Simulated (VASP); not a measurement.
MgSi15C15 (a cell with a defect): single point with PBE

MgSi15C15 (a cell with a defect):

```xyz
31
Lattice="6.1879 0.0000 0.0000 -3.0940 5.3589 0.0000 0.0000 0.0000 10.1288" Properties=species:S:1:pos:R:3 pbc="T T T"
Si    1.5402    0.8382    9.5178
Si   -0.0406   -0.0518    6.9732
Si    0.0087    0.0340    1.8667
Si   -0.0256    3.5578    9.5212
Si   -1.6192    4.4254    4.3845
Si   -1.5616    2.6243    6.9731
Si   -1.5162    2.6912    1.8832
Si    4.6413    0.8717    9.4932
Si    3.3216    1.6798    4.3074
Si    3.1064   -0.0250    6.9600
Si    3.0475   -0.0123    1.8683
Si    3.1347    3.5779    9.5330
Si    1.5523    4.7802    4.2886
Si    1.5718    2.6512    7.4826
Si    1.5351    2.6790    1.8583
Mg    0.1099    1.7985    4.4815
C     1.5442    0.8175    7.5699
C     0.0204    1.8156    2.4111
C    -0.0137   -0.0119   -0.0087
C    -0.0154    3.5425    7.5736
C    -1.5816    4.4700    2.5145
C    -1.6776    2.7236    5.1261
C    -1.5587    2.6533    0.0002
C     4.6389    0.8525    7.5962
C     3.0822    1.8036    2.4909
C     3.0163   -0.0366    5.0663
C     3.0907   -0.0162   -0.0104
C     3.1472    3.5609    7.6427
C     1.5254    4.4790    2.4776
C     3.0448    5.1478    5.1374
C     1.5558    2.6698   -0.0651
```

* Program: VASP 6.6.1
* Task: single point
* Functional: PBE
* Potentials or basis: VASP PAW PBE potentials, release 64 (Si, Mg, C)
* Cutoff: 520 eV
* k mesh: 1 × 1 × 1, shifted
* Occupations: fermi-dirac, width 0.01 eV
* Spin: no spin polarisation
* Dipole correction: no
* Charge: 2
* Further INCAR settings: LREAL = Auto; ALGO = Normal; EDIFF = 1e-06; NBANDS = 82; NELECT = 120.0

```
Largest force : 0.493 eV/Å
```

Forces on the atoms (eV/Å):
```
Si  -0.042  0.123  0.041
Si   0.117  0.010  0.075
Si  -0.028  0.148  0.109
Si  -0.136  0.062  0.075
Si   0.204 -0.139  0.013
Si  -0.014 -0.035 -0.040
Si  -0.021  0.048 -0.050
Si  -0.158  0.086 -0.009
Si   0.478 -0.084  0.088
Si   0.107 -0.058 -0.026
Si  -0.072  0.061 -0.016
Si  -0.154 -0.047  0.051
Si  -0.155 -0.075 -0.186
Si   0.190 -0.065  0.049
Si  -0.193  0.046 -0.060
Mg  -0.061  0.056 -0.084
C   -0.173  0.181 -0.032
C    0.177 -0.158  0.067
C    0.057 -0.088 -0.040
C   -0.182  0.195 -0.115
C    0.160 -0.077 -0.051
C   -0.461 -0.040 -0.026
C    0.152 -0.015 -0.093
C   -0.168  0.114  0.037
C    0.090 -0.181  0.049
C   -0.028  0.068 -0.034
C    0.049 -0.031  0.014
C   -0.205 -0.091 -0.046
C    0.210 -0.019  0.153
C    0.120  0.051  0.013
C    0.141 -0.047  0.073
```

Levels at points of the mesh, in eV from the Fermi level:
| k point | band 56 | band 57 | band 58 | band 59 | band 60 | band 61 | band 62 | band 63 | band 64 | band 65 |
| --- | --- | --- | --- | --- | --- | --- | --- | --- | --- | --- |
| (0.25, 0.25, 0.25) | -1.52 | -1.29 | -1.05 | -0.66 | -0.27 | 0.50 | 2.13 | 2.84 | 3.44 | 3.80 |

Wall time 8.6 min on 1 thread of Intel Xeon 8259CL (shared host), peak memory 0.49 GiB.

Caveat: the k points lie up to 0.59 Å⁻¹ apart; the cell carries a net charge on a neutralising background, which shifts energy and pressure; the cell is charged against a uniform background, so pressure and absolute levels hang on convention.
